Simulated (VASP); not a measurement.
# Fe (P6_3/mmc) in VASP: further runs, part 3 of 3

VASP 6.6.1. The steps go on from the part before.

## (5) Single point, PBE (volume scaled by 0.91, then relaxed in part)

Contents of INCAR:

```
SYSTEM = Fe
PREC = Accurate
ENCUT = 520
EDIFF = 1E-6
ISMEAR = 0
SIGMA = 0.1
LREAL = .FALSE.
LASPH = .TRUE.
NELM = 60
ALGO = Normal
ISIF = 2
LWAVE = .FALSE.
LCHARG = .FALSE.
GGA = PE
NBANDS = 15
```

Contents of KPOINTS:

```
Automatic mesh
0
G
  21 21 12
  0 0 0
```

Contents of POSCAR:

```
Fe
1.0
    2.3826912710      0.0000000000      0.0000000000
   -1.1913456355      2.0634711701      0.0000000000
    0.0000000000      0.0000000000      3.7752455810
Fe
2
Direct
    0.3333333333      0.6666666667      0.2500000000
    0.6666666667      0.3333333333      0.7500000000
```

Potentials or basis: VASP PAW PBE potentials, release 64 (Fe).

Started as:

```sh
$ cat potpaw_PBE.64/Fe/POTCAR > POTCAR
$ mpirun -np 1 vasp_std > vasp.out
```

OUTCAR:

```text
SYSTEM = Fe
   PREC = Accurate
   ENCUT = 520
   EDIFF = 1E-6
   ISMEAR = 0
   LREAL = .FALSE.
   LASPH = .TRUE.
   NELM = 60
   ISIF = 2
   GGA = PE

 ion  position               nearest neighbor table
   1  0.333  0.667  0.250-   2 2.34   2 2.34   2 2.34   2 2.34   2 2.34   2 2.34
   2  0.667  0.333  0.750-   1 2.34   1 2.34   1 2.34   1 2.34   1 2.34   1 2.34

  LATTYP: Found a hexagonal cell.
 ALAT       =     2.3826912710
 C/A-ratio  =     1.5844459695

  Lattice vectors:

 A1 = (   2.3826912710,   0.0000000000,   0.0000000000)
 A2 = (  -1.1913456355,   2.0634711701,   0.0000000000)
 A3 = (   0.0000000000,   0.0000000000,   3.7752455810)

Analysis of symmetry for initial positions (statically):
=====================================================================
 Subroutine PRICEL returns:
 Original cell was already a primitive cell.

 Routine SETGRP: Setting up the symmetry group for a
 hexagonal supercell.

 Subroutine GETGRP returns: Found 24 space group operations
 (whereof 12 operations were pure point group operations)
 out of a pool of 24 trial point group operations.

The static configuration has the point symmetry D_3d.
 The point group associated with its full space group is D_6h.

Analysis of symmetry for dynamics (positions and initial velocities):
=====================================================================
 Subroutine PRICEL returns:
 Original cell was already a primitive cell.

 Routine SETGRP: Setting up the symmetry group for a
 hexagonal supercell.

 Subroutine GETGRP returns: Found 24 space group operations
 (whereof 12 operations were pure point group operations)
 out of a pool of 24 trial point group operations.

The dynamic configuration has the point symmetry D_3d.
 The point group associated with its full space group is D_6h.

 Subroutine INISYM returns: Found 24 space group operations
 (whereof 12 operations are pure point group operations),
 and found     1 'primitive' translations

----------------------------------------------------------------------------------------

                                     Primitive cell

  volume of cell :      18.5614

  direct lattice vectors                    reciprocal lattice vectors
     2.382691271  0.000000000  0.000000000     0.419693484  0.242310146  0.000000000
    -1.191345636  2.063471170  0.000000000     0.000000000  0.484620292  0.000000000
     0.000000000  0.000000000  3.775245581     0.000000000  0.000000000  0.264883430

  length of vectors
     2.382691271  2.382691271  3.775245581     0.484620292  0.484620292  0.264883430

  position of ions in fractional coordinates (direct lattice)
     0.333333333  0.666666667  0.250000000
     0.666666667  0.333333333  0.750000000

  ion indices of the primitive-cell ions
   primitive index   ion index
                 1           1
                 2           2

----------------------------------------------------------------------------------------

 KPOINTS: Automatic mesh

Automatic generation of k-mesh.
 Grid dimensions read from file:
 generate k-points for:   21   21   12

 Generating k-lattice:

[... 42 lines left out ...]
 [... further k-points ...]
   k-points           NKPTS =    336   k-points in BZ     NKDIM =    336   number of bands    NBANDS=     15
   number of dos      NEDOS =    301   number of ions     NIONS =      2
   total plane-waves  NPLWV =   9072
   dimension x,y,z NGX =    18 NGY =   18 NGZ =   28
   dimension x,y,z NGXF=    36 NGYF=   36 NGZF=   56
   ions per type =               2
   NGX,Y,Z   is equivalent  to a cutoff of  12.56, 12.56, 12.33 a.u.
   NGXF,Y,Z  is equivalent  to a cutoff of  25.12, 25.12, 24.66 a.u.
 SYSTEM =  Fe
   PREC   = accura    normal or accurate (medium, high low for compatibility)
   ISTART =      0    job   : 0-new  1-cont  2-samecut
   ICHARG =      2    charge: 1-file 2-atom 10-const
   ISPIN  =      1    spin polarized calculation?
   LNONCOLLINEAR =      F non collinear calculations
   LSORBIT =      F    spin-orbit coupling
   LASPH  =      T    aspherical Exc in radial PAW
   ENCUT  =  520.0 eV  38.22 Ry    6.18 a.u.   4.43  4.43  7.02*2*pi/ulx,y,z
   NELM   =     60;   NELMIN=  2; NELMDL= -5     # of ELM steps
   EDIFF  = 0.1E-05   stopping-criterion for ELM
   LREAL  =      F    real-space projection
   EDIFFG = 0.1E-04   stopping-criterion for IOM
   NSW    =      0    number of steps for IOM
   IBRION =     -1    ionic relax: 0-MD 1-quasi-New 2-CG
   NFREE  =      0    steps in history (QN), initial steepest desc. (CG)
   ISIF   =      2    stress and relaxation
   ISYM   =      2    0-nonsym 1-usesym 2-fastsym
   POTIM  = 0.5000    time-step for ionic-motion
   TEBEG  =    0.0;   TEEND  =   0.0 temperature during run
   PSTRESS=    0.0 pullay stress
   NELECT =      16.0000    total number of electrons
   NUPDOWN=      -1.0000    fix difference up-down
   EMIN   =  10.00;   EMAX   =-10.00  energy-range for DOS
   EFERMI =   0.00;   METHOD = LEGACY
   ISMEAR =     0;   SIGMA  =   0.10  broadening in eV -4-tet -1-fermi 0-gaus
   EFERMI_NEDOS =   21; number of points for ismear=-14 and -15
   IALGO  =     38    algorithm
   IMIX   =      4    mixing-type and parameters
     AMIX     =   0.40;   BMIX     =  1.00
     AMIX_MAG =   1.60;   BMIX_MAG =  1.00
  volume/ion in A,a.u.               =       9.28        62.63
  Fermi-wavevector in a.u.,A,eV,Ry     =   1.558037  2.944263 33.027850  2.427479
  Thomas-Fermi vector in A             =   2.661600
   LORBIT       =      0    0 simple, 1 ext, 2 COOP (PROOUT), +10 PAW based schemes
   GGA     = PE    functional components
   LHFCALC =     F    Hartree Fock is set to
   AEXX    =    0.0000 exact exchange contribution
   IVDW    =     0    specifies the selected vdW correction
   LEPSILON=     F    determine dielectric tensor
   LRPA    =     F    only Hartree local field effects (RPA)
 non-spin polarized calculation
 Gauss-broadening in eV      SIGMA  =   0.10
  energy-cutoff  :      520.00
  volume of cell :       18.56
 maximum number of plane-waves:       527
 NGX is ok and might be reduce to    18
   NGX =  9   NGY =  9   NGZ = 15

 number of electron      15.9999996 magnetization

 Free energy of the ion-electron system (eV)
  ---------------------------------------------------
  ext. energy  EPLUGINS =         0.00000000
  ---------------------------------------------------
  free energy    TOTEN  =       -16.14461167 eV

  energy without entropy =      -16.13210925  energy(sigma->0) =      -16.13836046

 E-fermi :   8.0170     XC(G=0): -14.3481

 val. band max:        8.0159987425   @ k =   0.2381   0.0476   0.0833
 cond. band min:       8.0188000679   @ k =   0.2381   0.2381   0.1667
 fundamental gap:      0.0028013254
 Fermi energy:         8.0169540419

 k-point     1 :       0.0000    0.0000    0.0000
  band No.  band energies     occupation
      1      -1.4395      2.00000
      2       2.4976      2.00000
      3       6.1224      2.00000
      4       6.1224      2.00000
      5       6.2577      2.00000
      6       6.6576      2.00000
      7       6.6576      2.00000
      8       7.0644      2.00000
      9       7.0644      2.00000
     10       8.5824      0.00000
     11       8.8303      0.00000
     12       8.8303      0.00000
     13      17.7609      0.00000
     14      30.7051      0.00000
[... 401 lines left out ...]
      2       3.6089      2.00000
      3       4.6998      2.00000
      4       4.8152      2.00000
      5       6.1556      2.00000
      6       6.2365      2.00000
      7       6.8723      2.00000
      8       7.2944      2.00000
      9       7.5562      2.00000
     10       8.0459      0.68200
     11       9.0723      0.00000
     12      14.5479      0.00000
     13      17.9225      0.00000
     14      23.7254      0.00000
     15      26.2915      0.00000

 [... further k-points ...]

------------------------ aborting loop because EDIFF is reached ----------------------------------------

  FORCE on cell =-STRESS in cart. coord.  units (eV):
  Direction    XX          YY          ZZ          XY          YZ          ZX
  --------------------------------------------------------------------------------------
  -------------------------------------------------------------------------------------
  Total        3.8233158      3.8233158      3.7981909      0.0000000      0.0000000      0.0000000
  in kB      330.0193170    330.0193170    327.8506030      0.0000000      0.0000000      0.0000000
  external PRESSURE =     329.2964123 kB  Pullay stress =       0.0000000 kB

 VOLUME and BASIS-vectors are now :
 -----------------------------------------------------------------------------
  energy-cutoff  :      520.00
  volume of cell :       18.56
      direct lattice vectors                 reciprocal lattice vectors
     2.382691271  0.000000000  0.000000000     0.419693484  0.242310146  0.000000000
    -1.191345636  2.063471170  0.000000000     0.000000000  0.484620292  0.000000000
     0.000000000  0.000000000  3.775245581     0.000000000  0.000000000  0.264883430

 POSITION                                       TOTAL-FORCE (eV/Angst)
 -----------------------------------------------------------------------------------
     -0.00000      1.37565      0.94381        -0.000000      0.000000      0.000000
      1.19135      0.68782      2.83143         0.000000      0.000000      0.000000
 -----------------------------------------------------------------------------------
    total drift:                                0.000000     -0.000000     -0.000000

  FREE ENERGIE OF THE ION-ELECTRON SYSTEM (eV)
  ---------------------------------------------------
  free  energy   TOTEN  =       -16.1446116719 eV

  energy  without entropy=      -16.1321092466  energy(sigma->0) =      -16.13836046
```

OSZICAR:

```text
N       E                     dE             d eps       ncg     rms          rms(c)
DAV:   1     0.759566104074E+02    0.75957E+02   -0.72992E+03 10368   0.147E+03
DAV:   2    -0.170767900409E+02   -0.93033E+02   -0.82845E+02 10080   0.246E+02
DAV:   3    -0.191161064918E+02   -0.20393E+01   -0.19580E+01 12278   0.524E+01
DAV:   4    -0.191283472091E+02   -0.12241E-01   -0.12239E-01 11977   0.349E+00
DAV:   5    -0.191285019058E+02   -0.15470E-03   -0.15470E-03 12383   0.391E-01    0.191E+01
DAV:   6    -0.163099396466E+02    0.28186E+01   -0.10066E+01 11312   0.697E+01    0.155E+00
DAV:   7    -0.161875398193E+02    0.12240E+00   -0.52275E-01 12390   0.140E+01    0.127E+00
DAV:   8    -0.161546644320E+02    0.32875E-01   -0.40861E-03 15318   0.990E-01    0.553E-01
DAV:   9    -0.161446388827E+02    0.10026E-01   -0.18661E-03 14714   0.496E-01    0.700E-02
DAV:  10    -0.161446152431E+02    0.23640E-04   -0.13522E-04 12800   0.204E-01    0.295E-02
DAV:  11    -0.161446107019E+02    0.45412E-05   -0.91480E-06 12915   0.690E-02    0.466E-03
DAV:  12    -0.161446116719E+02   -0.96994E-06   -0.35070E-07  6533   0.823E-03
   1 F= -.16144612E+02 E0= -.16138360E+02  d E =-.125024E-01
```

It took 41 s on 1 thread of Intel Xeon 6975P-C (Granite Rapids), shared host; peak memory 0.19 GiB.

Results:

| Quantity | Value |
| --- | --- |
| Free energy | -16.1446 eV |
| Pressure | 32.9 GPa |
| Band gap on the k mesh | zero (band 8 reaches 9.06 eV, above the bottom of band 9 at 6.91 eV) |

Stress tensor (GPa, compression positive):
```
33.00  0.00  0.00
 0.00 33.00  0.00
 0.00  0.00 32.79
```

Levels at points of the mesh, in eV from the Fermi level:
```csv
k point,band 5,band 6,band 7,band 8,band 9,band 10,band 11,band 12
"(0.00, 0.00, 0.00)",-1.76,-1.36,-1.36,-0.95,-0.95,0.57,0.81,0.81
"(0.00, 0.00, 0.50)",-2.02,-2.02,-2.02,-2.02,0.37,0.37,0.37,0.37
```

Caveat: the run has no spin polarisation. Spin polarisation is off, so any magnetic state and its effect on volume and gap are missing.

## (6) Single point, PBE (volume scaled by 0.94, then relaxed in part)

Contents of INCAR:

```
SYSTEM = Fe
  ALGO = Fast
  EDIFF = 1E-7
  ENCUT = 520
  GGA = PE
  ISIF = 2
  ISMEAR = 0
  LASPH = .TRUE.
  LCHARG = .FALSE.
  LREAL = .FALSE.
  LWAVE = .FALSE.
  NBANDS = 15
  NELM = 60
  PREC = Accurate
  SIGMA = 0.1
```

Contents of KPOINTS:

```
k-points
0
G
  21 21 12
  0 0 0
```

Contents of POSCAR:

```
Fe
1.0
    2.4091760633      0.0000000000      0.0000000000
   -1.2045880317      2.0864076730      0.0000000000
    0.0000000000      0.0000000000      3.8144342885
Fe
2
Direct
    0.3333333333      0.6666666667      0.2500000000
    0.6666666667      0.3333333333      0.7500000000
```

Potentials or basis: VASP PAW PBE potentials, release 64 (Fe).

Started as:

```sh
$ cat potpaw_PBE.64/Fe/POTCAR > POTCAR
$ mpirun -np 1 vasp_std > vasp.out
```

Run time: 54 s. Hardware: 1 thread of Intel Xeon 6975P-C (Granite Rapids), shared host; peak memory 0.19 GiB.

It converged, with:

| Quantity | Value |
| --- | --- |
| Free energy | -16.2445 eV |
| Pressure | 19.8 GPa |
| Band gap on the k mesh | zero (band 8 reaches 8.61 eV, above the bottom of band 9 at 6.56 eV) |

Stress tensor (GPa, compression positive):
```
19.89  0.00  0.00
 0.00 19.89  0.00
 0.00  0.00 19.69
```

Levels at points of the mesh, in eV from the Fermi level:
```
           k point  band 5  band 6  band 7  band 8  band 9  band 10  band 11  band 12
(0.00, 0.00, 0.00)   -1.67   -1.29   -1.29   -0.91   -0.91     0.56     0.78     0.78
(0.00, 0.00, 0.50)   -1.93   -1.93   -1.93   -1.93    0.35     0.35     0.35     0.35
```

Caveat: the run has no spin polarisation. Spin polarisation is off, so any magnetic state and its effect on volume and gap are missing.

## (7) Summary

| task | cell | k mesh | cutoff (eV) | gap on the mesh (eV) | pressure (GPa) |
| --- | --- | --- | --- | --- | --- |
| single point | a = 2.460, b = 2.460, c = 3.891 Å, angles 90.0, 90.0, 120.0°, 2 atoms | 18 × 18 × 12 | 520 | none | -0.7 |
| relaxation of cell and atoms | relaxed from a = 2.458, b = 2.458, c = 3.893 Å, angles 90.0, 90.0, 120.0°, 2 atoms | 18 × 18 × 12 | 600 | none | 0.0 |
| single point | a = 2.356, b = 2.356, c = 3.735 Å, angles 90.0, 90.0, 120.0°, 2 atoms | 21 × 21 × 12 | 520 | none | 48.5 |
| single point | a = 2.383, b = 2.383, c = 3.775 Å, angles 90.0, 90.0, 120.0°, 2 atoms | 21 × 21 × 12 | 520 | none | 32.9 |
| single point | a = 2.409, b = 2.409, c = 3.814 Å, angles 90.0, 90.0, 120.0°, 2 atoms | 21 × 21 × 12 | 520 | none | 19.8 |

Alike in all rows: level PBE; potentials or basis VASP PAW PBE potentials, release 64 (Fe); no spin polarisation; smearing gaussian 0.1 eV.

Caveats: the run has no spin polarisation.

Absolute energies hang on the potentials; compare differences alone.
